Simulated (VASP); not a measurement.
# Te (Pm-3m) in VASP: settings compared, part 2 of 2

VASP 6.6.1. The steps go on from the part before.

### 3 Electric field gradients, revPBE

Contents of INCAR:

```
PREC = Accurate ; ENCUT = 400
EDIFF = 1E-8 ; ISMEAR = -1
SIGMA = 0.03 ; LREAL = False
LASPH = True ; NELM = 120
ALGO = Normal ; ISIF = 2
LWAVE = False ; LCHARG = False
GGA = RE ; LEFG = True
NBANDS = 9 ; GGA_COMPAT = False
```

Contents of KPOINTS:

```
regular mesh
0
Gamma
  11 11 11
```

Contents of POSCAR:

```
Te
1.0
    3.1352754966      0.0000000000      0.0000000000
    0.0000000000      3.1352754966      0.0000000000
    0.0000000000      0.0000000000      3.1352754966
Te
1
Direct
    0.0000000000      0.0000000000      0.0000000000
```

Potentials or basis: VASP PAW PBE potentials, release 64 (Te).

On the command line:

```sh
$ cat potpaw_PBE.64/Te/POTCAR > POTCAR
$ mpirun -np 1 vasp_std > vasp.out
```

OUTCAR:

```text
PREC = Accurate
   ENCUT = 400
   EDIFF = 1E-8
   ISMEAR = -1
   LREAL = False
   LASPH = True
   NELM = 120
   ISIF = 2
   GGA = RE

 ion  position               nearest neighbor table
   1  0.000  0.000  0.000-

  LATTYP: Found a simple cubic cell.
 ALAT       =     3.1352754966

  Lattice vectors:

 A1 = (   3.1352754966,   0.0000000000,   0.0000000000)
 A2 = (   0.0000000000,   3.1352754966,   0.0000000000)
 A3 = (   0.0000000000,   0.0000000000,   3.1352754966)

Analysis of symmetry for initial positions (statically):
=====================================================================
 Subroutine PRICEL returns:
 Original cell was already a primitive cell.

 Routine SETGRP: Setting up the symmetry group for a
 simple cubic supercell.

 Subroutine GETGRP returns: Found 48 space group operations
 (whereof 48 operations were pure point group operations)
 out of a pool of 48 trial point group operations.

The static configuration has the point symmetry O_h .

Analysis of symmetry for dynamics (positions and initial velocities):
=====================================================================
 Subroutine PRICEL returns:
 Original cell was already a primitive cell.

 Routine SETGRP: Setting up the symmetry group for a
 simple cubic supercell.

 Subroutine GETGRP returns: Found 48 space group operations
 (whereof 48 operations were pure point group operations)
 out of a pool of 48 trial point group operations.

The dynamic configuration has the point symmetry O_h .

 Subroutine INISYM returns: Found 48 space group operations
 (whereof 48 operations are pure point group operations),
 and found     1 'primitive' translations

----------------------------------------------------------------------------------------

                                     Primitive cell

  volume of cell :      30.8196

  direct lattice vectors                    reciprocal lattice vectors
     3.135275497  0.000000000  0.000000000     0.318951238  0.000000000  0.000000000
     0.000000000  3.135275497  0.000000000     0.000000000  0.318951238  0.000000000
     0.000000000  0.000000000  3.135275497     0.000000000  0.000000000  0.318951238

  length of vectors
     3.135275497  3.135275497  3.135275497     0.318951238  0.318951238  0.318951238

  position of ions in fractional coordinates (direct lattice)
     0.000000000  0.000000000  0.000000000

  ion indices of the primitive-cell ions
   primitive index   ion index
                 1           1

----------------------------------------------------------------------------------------

 KPOINTS: regular mesh

Automatic generation of k-mesh.
 Grid dimensions read from file:
 generate k-points for:   11   11   11

 Generating k-lattice:
[... 60 lines left out ...]
   ENCUT  =  400.0 eV  29.40 Ry    5.42 a.u.   5.11  5.11  5.11*2*pi/ulx,y,z
   NELM   =    120;   NELMIN=  2; NELMDL= -5     # of ELM steps
   EDIFF  = 0.1E-07   stopping-criterion for ELM
   LREAL  =      F    real-space projection
   EDIFFG = 0.1E-06   stopping-criterion for IOM
   NSW    =      0    number of steps for IOM
   IBRION =     -1    ionic relax: 0-MD 1-quasi-New 2-CG
   NFREE  =      0    steps in history (QN), initial steepest desc. (CG)
   ISIF   =      2    stress and relaxation
   ISYM   =      2    0-nonsym 1-usesym 2-fastsym
   POTIM  = 0.5000    time-step for ionic-motion
   TEBEG  =    0.0;   TEEND  =   0.0 temperature during run
   PSTRESS=    0.0 pullay stress
   NELECT =       6.0000    total number of electrons
   NUPDOWN=      -1.0000    fix difference up-down
   EMIN   =  10.00;   EMAX   =-10.00  energy-range for DOS
   EFERMI =   0.00;   METHOD = LEGACY
   ISMEAR =    -1;   SIGMA  =   0.03  broadening in eV -4-tet -1-fermi 0-gaus
   EFERMI_NEDOS =   21; number of points for ismear=-14 and -15
   IALGO  =     38    algorithm
   IMIX   =      4    mixing-type and parameters
     AMIX     =   0.40;   BMIX     =  1.00
     AMIX_MAG =   1.60;   BMIX_MAG =  1.00
  volume/ion in A,a.u.               =      30.82       207.98
  Fermi-wavevector in a.u.,A,eV,Ry     =   0.948818  1.793006 12.248719  0.900255
  Thomas-Fermi vector in A             =   2.077042
   LORBIT       =      0    0 simple, 1 ext, 2 COOP (PROOUT), +10 PAW based schemes
   GGA     = RE    functional components
   LHFCALC =     F    Hartree Fock is set to
   AEXX    =    0.0000 exact exchange contribution
   IVDW    =     0    specifies the selected vdW correction
   LEPSILON=     F    determine dielectric tensor
   LRPA    =     F    only Hartree local field effects (RPA)
 non-spin polarized calculation
  energy-cutoff  :      400.00
  volume of cell :       30.82
 maximum number of plane-waves:       587
   NGX = 11   NGY = 11   NGZ = 11

 number of electron       5.9999996 magnetization

 Free energy of the ion-electron system (eV)
  ---------------------------------------------------
  ext. energy  EPLUGINS =         0.00000000
  ---------------------------------------------------
  free energy    TOTEN  =        -2.74272613 eV

  energy without entropy =       -2.74100757  energy(sigma->0) =       -2.74186685

 E-fermi :   7.2829     XC(G=0):  -9.4702

 val. band max:        7.2627514069   @ k =   0.4545   0.1818   0.1818
 cond. band min:       7.3058193611   @ k =   0.3636   0.1818   0.1818
 fundamental gap:      0.0430679542
 Fermi energy:         7.2828978488

 k-point     1 :       0.0000    0.0000    0.0000
  band No.  band energies     occupation
      1      -6.7549      2.00000
      2       8.5644      0.00000
      3       8.5644      0.00000
      4       8.5644      0.00000
      5      13.2534      0.00000
      6      13.2534      0.00000
      7      14.1438      0.00000
      8      25.1277      0.00000
      9      25.1277      0.00000
[... 265 lines left out ...]
 k-point    24 :       0.2727    0.0909    0.0909
  band No.  band energies     occupation
      1      -5.6650      2.00000
      2       3.7095      2.00000
      3       8.2530      0.00000
      4       8.3988      0.00000
      5      15.4866      0.00000
      6      15.8042      0.00000
      7      18.2550      0.00000
      8      18.3116      0.00000
      9      21.0369      0.00000

 [... further k-points ...]
[... 5 lines left out ...]
  --------------------------------------------------------------------------------------
  -------------------------------------------------------------------------------------
  Total        0.8660027      0.8660027      0.8660027      0.0000000      0.0000000      0.0000000
  in kB       45.0197135     45.0197135     45.0197135      0.0000000      0.0000000      0.0000000
  external PRESSURE =      45.0197135 kB  Pullay stress =       0.0000000 kB

 VOLUME and BASIS-vectors are now :
 -----------------------------------------------------------------------------
  energy-cutoff  :      400.00
  volume of cell :       30.82
      direct lattice vectors                 reciprocal lattice vectors
     3.135275497  0.000000000  0.000000000     0.318951238  0.000000000  0.000000000
     0.000000000  3.135275497  0.000000000     0.000000000  0.318951238  0.000000000
     0.000000000  0.000000000  3.135275497     0.000000000  0.000000000  0.318951238

 POSITION                                       TOTAL-FORCE (eV/Angst)
 -----------------------------------------------------------------------------------
      0.00000      0.00000      0.00000         0.000000      0.000000      0.000000
 -----------------------------------------------------------------------------------
    total drift:                                0.000000      0.000000     -0.000000

  FREE ENERGIE OF THE ION-ELECTRON SYSTEM (eV)
  ---------------------------------------------------
  free  energy   TOTEN  =        -2.7427261280 eV

  energy  without entropy=       -2.7410075655  energy(sigma->0) =       -2.74186685

 Electric field gradients (V/A^2)
---------------------------------------------------------------------
 ion       V_xx      V_yy      V_zz      V_xy      V_xz      V_yz
---------------------------------------------------------------------
   1      -0.000    -0.000     0.000    -0.000     0.000     0.000
---------------------------------------------------------------------

 Electric field gradients after diagonalization (V/A^2)
 (convention: |V_zz| > |V_xx| > |V_yy|)
----------------------------------------------------------------------
 ion       V_xx      V_yy      V_zz     asymmetry (V_yy - V_xx)/ V_zz
----------------------------------------------------------------------
   1      -0.000     0.000    -0.000      -1.513
----------------------------------------------------------------------

           NMR quadrupolar parameters

 Cq : quadrupolar parameter    Cq=e*Q*V_zz/h
 eta: asymmetry parameters     (V_yy - V_xx)/ V_zz
 Q  : nuclear electric quadrupole moment in mb (millibarn)
----------------------------------------------------------------------
 ion       Cq(MHz)       eta       Q (mb)
----------------------------------------------------------------------
   1      -0.000      -1.513       1.000
----------------------------------------------------------------------
```

Run time: 12 s. Hardware: 1 thread of Intel Xeon 8259CL, shared host; peak memory 0.1 GiB.

What came out:

- Free energy: -2.7427 eV
- Pressure: 4.5 GPa
- Band gap on the k mesh: zero (bands 3 and 4 overlap by 5.81 eV)
- Largest electric field gradient by atom: under 0.05 V/Å² on every atom

Caveat: the cell stands under pressure; the PAW data sets were made with another functional, which shifts forces and pressure a little; spin-orbit coupling is left out, which moves the levels of the heavy elements.

The gap in the log of VASP goes by the Fermi energy; the results here count the filled bands.